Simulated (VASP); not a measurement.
# MgSe (Imm2) in VASP: further runs

MgSe is run at these levels: PBEsol; tasks: single point.

Everything below comes from runs of VASP 6.6.1. Logs are shortened: lines on timing, memory, paths and dates and some standing lists are left out, and cuts for length are marked.

**1. The cell of the first run**

It takes space group Imm2 (No. 44, orthorhombic). Conventional cell: a = 4.188 Å, b = 4.240 Å, c = 5.922 Å, α = 90.00°, β = 90.00°, γ = 90.00°. Mg (site symmetry mm2) has 4 Se at 2.57 to 2.58 Å within 3.4 Å. Within 3.4 Å of Se (site symmetry mm2) lie 4 Mg at 2.57 to 2.58 Å.

**2. Single point, PBEsol (strained cell)**

File INCAR:

```
ALGO = Normal ; EDIFF = 1E-6
ENCUT = 600 ; GGA = PS
GGA_COMPAT = False ; ISIF = 2
ISMEAR = 0 ; LASPH = True
LCHARG = True ; LELF = True
LREAL = False ; LVHAR = True
LWAVE = False ; NBANDS = 11
NELM = 120 ; PREC = Accurate
SIGMA = 0.02
```

File KPOINTS:

```
k-points
0
Gamma
  6 6 6
```

File POSCAR:

```
MgSe
1.0
    0.0185533206      2.9796632940      2.9611099734
    2.9796632940      0.0185533206      2.9611099734
    2.9982166146      2.9982166146      0.0000000000
Mg Se
1 1
Direct
    0.0012032183      0.0012032183     -0.0012032183
    0.2487967817      0.2487967817      0.2512032183
```

Potentials or basis: VASP PAW PBE potentials, release 64 (Mg, Se).

Command:

```bash
cat potpaw_PBE.64/Mg/POTCAR potpaw_PBE.64/Se/POTCAR > POTCAR
mpirun -np 1 vasp_std > vasp.out
```

OUTCAR:

```text
EDIFF = 1E-6
   ENCUT = 600
   GGA = PS
   ISIF = 2
   ISMEAR = 0
   LASPH = True
   LREAL = False
   NELM = 120
   PREC = Accurate

 ion  position               nearest neighbor table
   1  0.001  0.001  0.999-   2 2.57   2 2.57   2 2.58   2 2.58
   2  0.249  0.249  0.251-   1 2.57   1 2.57   1 2.58   1 2.58

  LATTYP: Found a body centered orthorhombic cell.
 ALAT       =     4.1876418841
 B/A-ratio  =     1.0125313283
 C/A-ratio  =     1.4142135624

  Lattice vectors:

 A1 = (   2.9796632940,   0.0185533206,  -2.9611099734)
 A2 = (  -2.9796632940,  -0.0185533206,  -2.9611099734)
 A3 = (   0.0185533206,   2.9796632940,   2.9611099734)

Analysis of symmetry for initial positions (statically):
=====================================================================
 Subroutine PRICEL returns:
 Original cell was already a primitive cell.

 Routine SETGRP: Setting up the symmetry group for a
 body centered orthorhombic supercell.

 Subroutine GETGRP returns: Found  4 space group operations
 (whereof  4 operations were pure point group operations)
 out of a pool of  8 trial point group operations.

The static configuration has the point symmetry C_2v.

Analysis of symmetry for dynamics (positions and initial velocities):
=====================================================================
 Subroutine PRICEL returns:
 Original cell was already a primitive cell.

 Routine SETGRP: Setting up the symmetry group for a
 body centered orthorhombic supercell.

 Subroutine GETGRP returns: Found  4 space group operations
 (whereof  4 operations were pure point group operations)
 out of a pool of  8 trial point group operations.

The dynamic configuration has the point symmetry C_2v.

 Subroutine INISYM returns: Found  4 space group operations
 (whereof  4 operations are pure point group operations),
 and found     1 'primitive' translations

----------------------------------------------------------------------------------------

                                     Primitive cell

  volume of cell :      52.5778

  direct lattice vectors                    reciprocal lattice vectors
     0.018553321  2.979663294  2.961109973    -0.168855600  0.168855600  0.168855600
     2.979663294  0.018553321  2.961109973     0.168855600 -0.168855600  0.168855600
     2.998216615  2.998216615  0.000000000     0.166765803  0.166765803 -0.168855600

  length of vectors
     4.200822520  4.200822520  4.240118599     0.292466478  0.292466478  0.290058407

  position of ions in fractional coordinates (direct lattice)
     0.001203218  0.001203218  0.998796782
     0.248796782  0.248796782  0.251203218

  ion indices of the primitive-cell ions
   primitive index   ion index
                 1           1
                 2           2

----------------------------------------------------------------------------------------

 KPOINTS: k-points

Automatic generation of k-mesh.
 Grid dimensions read from file:
 generate k-points for:    6    6    6

 Generating k-lattice:

  Cartesian coordinates                     Fractional coordinates (reciprocal lattice)
    -0.028142600  0.028142600  0.028142600     0.166666667  0.000000000  0.000000000
     0.028142600 -0.028142600  0.028142600     0.000000000  0.166666667  0.000000000
     0.027794300  0.027794300 -0.028142600     0.000000000  0.000000000  0.166666667

  Length of vectors
     0.048744413  0.048744413  0.048343068

  Shift w.r.t. Gamma in fractional coordinates (k-lattice)
     0.000000000  0.000000000  0.000000000

 Subroutine IBZKPT returns following result:
 ===========================================

 Found     46 irreducible k-points:

 Following reciprocal coordinates:
            Coordinates               Weight
  0.000000  0.000000  0.000000      1.000000
  0.166667 -0.000000  0.000000      4.000000
  0.333333  0.000000  0.000000      4.000000
  0.500000  0.000000  0.000000      2.000000
  0.166667  0.166667  0.000000      2.000000
  0.333333  0.166667  0.000000      4.000000
[... 16 lines left out ...]
 -0.166667  0.333333  0.166667      4.000000
  0.500000  0.500000  0.166667      4.000000
 [... further k-points ...]
   k-points           NKPTS =     46   k-points in BZ     NKDIM =     46   number of bands    NBANDS=     11
   number of dos      NEDOS =    301   number of ions     NIONS =      2
   total plane-waves  NPLWV =  46656
   dimension x,y,z NGX =    36 NGY =   36 NGZ =   36
   dimension x,y,z NGXF=    72 NGYF=   72 NGZF=   72
   ions per type =               1   1
   NGX,Y,Z   is equivalent  to a cutoff of  14.25, 14.25, 14.11 a.u.
   NGXF,Y,Z  is equivalent  to a cutoff of  28.49, 28.49, 28.23 a.u.
 SYSTEM =  unknown system
   PREC   = accura    normal or accurate (medium, high low for compatibility)
   ISTART =      0    job   : 0-new  1-cont  2-samecut
   ICHARG =      2    charge: 1-file 2-atom 10-const
   ISPIN  =      1    spin polarized calculation?
   LNONCOLLINEAR =      F non collinear calculations
   LSORBIT =      F    spin-orbit coupling
   LASPH  =      T    aspherical Exc in radial PAW
   ENCUT  =  600.0 eV  44.10 Ry    6.64 a.u.   8.39  8.39  8.47*2*pi/ulx,y,z
   NELM   =    120;   NELMIN=  2; NELMDL= -5     # of ELM steps
   EDIFF  = 0.1E-05   stopping-criterion for ELM
   LREAL  =      F    real-space projection
   EDIFFG = 0.1E-04   stopping-criterion for IOM
   NSW    =      0    number of steps for IOM
   IBRION =     -1    ionic relax: 0-MD 1-quasi-New 2-CG
   NFREE  =      0    steps in history (QN), initial steepest desc. (CG)
   ISIF   =      2    stress and relaxation
   ISYM   =      2    0-nonsym 1-usesym 2-fastsym
   POTIM  = 0.5000    time-step for ionic-motion
   TEBEG  =    0.0;   TEEND  =   0.0 temperature during run
   PSTRESS=    0.0 pullay stress
   NELECT =       8.0000    total number of electrons
   NUPDOWN=      -1.0000    fix difference up-down
   EMIN   =  10.00;   EMAX   =-10.00  energy-range for DOS
   EFERMI =   0.00;   METHOD = LEGACY
   ISMEAR =     0;   SIGMA  =   0.02  broadening in eV -4-tet -1-fermi 0-gaus
   EFERMI_NEDOS =   21; number of points for ismear=-14 and -15
   IALGO  =     38    algorithm
   IMIX   =      4    mixing-type and parameters
     AMIX     =   0.40;   BMIX     =  1.00
     AMIX_MAG =   1.60;   BMIX_MAG =  1.00
  volume/ion in A,a.u.               =      26.29       177.41
  Fermi-wavevector in a.u.,A,eV,Ry     =   0.873985  1.651593 10.392815  0.763850
  Thomas-Fermi vector in A             =   1.993453
   LORBIT       =      0    0 simple, 1 ext, 2 COOP (PROOUT), +10 PAW based schemes
   GGA     = PS    functional components
   LHFCALC =     F    Hartree Fock is set to
   AEXX    =    0.0000 exact exchange contribution
   IVDW    =     0    specifies the selected vdW correction
   LEPSILON=     F    determine dielectric tensor
   LRPA    =     F    only Hartree local field effects (RPA)
 non-spin polarized calculation
 Gauss-broadening in eV      SIGMA  =   0.02
  energy-cutoff  :      600.00
  volume of cell :       52.58
 maximum number of plane-waves:      1807
 NGX is ok and might be reduce to    36
   NGX = 17   NGY = 17   NGZ = 17

 number of electron       8.0000000 magnetization

 Free energy of the ion-electron system (eV)
  ---------------------------------------------------
  ext. energy  EPLUGINS =         0.00000000
  ---------------------------------------------------
  free energy    TOTEN  =        -8.00411935 eV

  energy without entropy =       -8.00411935  energy(sigma->0) =       -8.00411935

 E-fermi :   0.7038     XC(G=0):  -8.3538

 val. band max:        0.6141704899   @ k =   0.0000   0.0000   0.0000
 cond. band min:       3.0808966729   @ k =   0.0000   0.0000   0.0000
 fundamental gap:      2.4667261830
 Fermi energy:         0.7038223214

 k-point     1 :       0.0000    0.0000    0.0000
  band No.  band energies     occupation
      1     -11.0419      2.00000
      2       0.5398      2.00000
      3       0.5927      2.00000
      4       0.6142      2.00000
      5       3.0809      0.00000
      6       7.5611      0.00000
      7       7.6417      0.00000
      8       7.7136      0.00000
      9      10.7768      0.00000
     10      10.8791      0.00000
     11      12.1181      0.00000

 k-point     2 :       0.1667   -0.0000    0.0000
  band No.  band energies     occupation
      1     -10.9135      2.00000
      2      -0.6043      2.00000
      3       0.4348      2.00000
      4       0.4955      2.00000
      5       4.1787      0.00000
      6       7.4710      0.00000
      7       7.8197      0.00000
      8       7.9248      0.00000
      9      10.0424      0.00000
     10      10.1500      0.00000
     11      11.7747      0.00000

 k-point     3 :       0.3333    0.0000    0.0000
  band No.  band energies     occupation
      1     -10.6304      2.00000
      2      -2.0649      2.00000
      3       0.2470      2.00000
      4       0.3085      2.00000
      5       4.7406      0.00000
      6       7.6116      0.00000
      7       7.7203      0.00000
      8       8.1706      0.00000
      9      10.9182      0.00000
     10      11.0216      0.00000
     11      11.1509      0.00000
[... 267 lines left out ...]
 k-point    23 :      -0.1667    0.3333    0.1667
  band No.  band energies     occupation
      1     -10.4408      2.00000
      2      -2.0167      2.00000
      3      -0.8111      2.00000
      4      -0.2070      2.00000
      5       5.6416      0.00000
      6       6.7258      0.00000
      7       7.2463      0.00000
      8       9.6259      0.00000
      9      10.4469      0.00000
     10      12.8622      0.00000
     11      14.2860      0.00000

 k-point    24 :       0.5000    0.5000    0.1667
  band No.  band energies     occupation
      1     -10.3449      2.00000
      2      -2.1788      2.00000
      3      -0.9300      2.00000
      4      -0.3441      2.00000
      5       4.5614      0.00000
      6       6.1238      0.00000
      7       9.2747      0.00000
      8      10.1755      0.00000
      9      11.3706      0.00000
     10      13.4573      0.00000
     11      14.3353      0.00000

 [... further k-points ...]

------------------------ aborting loop because EDIFF is reached ----------------------------------------

  FORCE on cell =-STRESS in cart. coord.  units (eV):
  Direction    XX          YY          ZZ          XY          YZ          ZX
  --------------------------------------------------------------------------------------
  -------------------------------------------------------------------------------------
  Total       -0.0883470     -0.0883470     -0.0554666     -0.0925051      0.0000000      0.0000000
  in kB       -2.6921567     -2.6921567     -1.6902082     -2.8188635      0.0000000      0.0000000
  external PRESSURE =      -2.3581739 kB  Pullay stress =       0.0000000 kB

 VOLUME and BASIS-vectors are now :
 -----------------------------------------------------------------------------
  energy-cutoff  :      600.00
  volume of cell :       52.58
      direct lattice vectors                 reciprocal lattice vectors
     0.018553321  2.979663294  2.961109973    -0.168855600  0.168855600  0.168855600
     2.979663294  0.018553321  2.961109973     0.168855600 -0.168855600  0.168855600
     2.998216615  2.998216615  0.000000000     0.166765803  0.166765803 -0.168855600

 POSITION                                       TOTAL-FORCE (eV/Angst)
 -----------------------------------------------------------------------------------
      2.99822      2.99822      0.00713         0.000000      0.000000      0.000748
      1.49911      1.49911      1.47343         0.000000      0.000000     -0.000748
 -----------------------------------------------------------------------------------
    total drift:                                0.000000      0.000000      0.000039

  FREE ENERGIE OF THE ION-ELECTRON SYSTEM (eV)
  ---------------------------------------------------
  free  energy   TOTEN  =        -8.0041193520 eV

  energy  without entropy=       -8.0041193520  energy(sigma->0) =       -8.00411935
```

It took 54 s on 1 thread of Intel Xeon 8259CL, shared host; peak memory 0.23 GiB.

What came out:

| Property | Result |
| --- | --- |
| Free energy | -8.0041 eV |
| Pressure | -0.2 GPa |
| Band gap on the k mesh | 2.47 eV |

Stress tensor (GPa, compression positive):
```
-0.27 -0.28  0.00
-0.28 -0.27  0.00
 0.00  0.00 -0.17
```

Levels at points of the mesh, in eV from the valence-band top:
```tsv
k point	band 2	band 3	band 4	band 5	band 6	band 7
(0.00, 0.00, 0.00)	-0.07	-0.02	0.00	2.47	6.95	7.03
(0.50, 0.00, 0.00)	-3.27	-0.45	-0.39	4.07	6.73	6.85
(0.50, 0.50, 0.00)	-2.98	-1.23	-1.12	3.24	4.75	10.60
(0.00, 0.00, 0.50)	-3.29	-0.38	-0.38	4.12	6.85	6.86
(0.50, 0.00, 0.50)	-3.00	-1.14	-1.14	3.26	4.79	10.52
```

Caveat: the cell differs from its parent crystal (strained cell); the PAW data sets were made with another functional, which shifts forces and pressure a little.

[end of part 1 of 2]
